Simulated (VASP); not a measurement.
## Nd4O: single point with PBE

The system is Nd4O.

```
CELL_PARAMETERS angstrom
5.75943 0.00000 0.00000
0.00000 5.75943 0.00000
0.00000 0.00000 5.75943
ATOMIC_POSITIONS crystal
Nd 0.50000 0.50000 0.50000
Nd 0.00000 0.50000 0.50000
Nd 0.50000 0.00000 0.50000
Nd 0.50000 0.50000 0.00000
O 0.00000 0.00000 0.00000
```

The cell was built from a structure type or drawn by symmetry, and may not be a known phase.

```json
{
 "Program": "VASP 6.6.1",
 "Task": "single point",
 "Functional": "PBE",
 "Potentials or basis": "VASP PAW PBE potentials, release 64 (Nd_3, O), 4f in core",
 "Cutoff": "600 eV",
 "k mesh": "4 × 4 × 4",
 "Occupations": "gaussian, width 0.1 eV",
 "Spin": "no spin polarisation",
 "Dipole correction": "no",
 "Mended": "yes",
 "Further INCAR settings": "ALGO = Normal; EDIFF = 1e-06; NBANDS = 33"
}
```

The pressure is 0.3 GPa and the band gap on the k mesh is zero (bands 25 and 26 overlap by 1.65 eV).

Levels at points of the mesh, in eV from the Fermi level:
```csv
k point,band 22,band 23,band 24,band 25,band 26,band 27,band 28,band 29
"(0.00, 0.00, 0.00)",-1.12,-1.12,-0.92,-0.92,-0.92,-0.04,-0.04,0.06
"(0.50, 0.00, 0.00)",-0.98,-0.83,-0.61,-0.61,-0.34,0.53,0.77,0.87
"(0.50, 0.50, 0.00)",-1.04,-1.04,0.02,0.19,0.19,0.39,0.97,1.00
"(0.50, 0.50, 0.50)",-0.56,-0.56,0.01,0.73,0.73,0.73,0.93,0.93
```

It took 53 s on 1 thread of Intel(R) Xeon(R) 6975P-C (Granite Rapids), on a shared host, peak memory 0.34 GiB.

Caveat: spin-orbit coupling is left out, which moves the levels of the heavy elements; the 4f electrons are frozen in the core, so they carry no moment and show no levels; the run has no spin polarisation. Spin polarisation is off, so any magnetic state and its effect on volume and gap are missing.
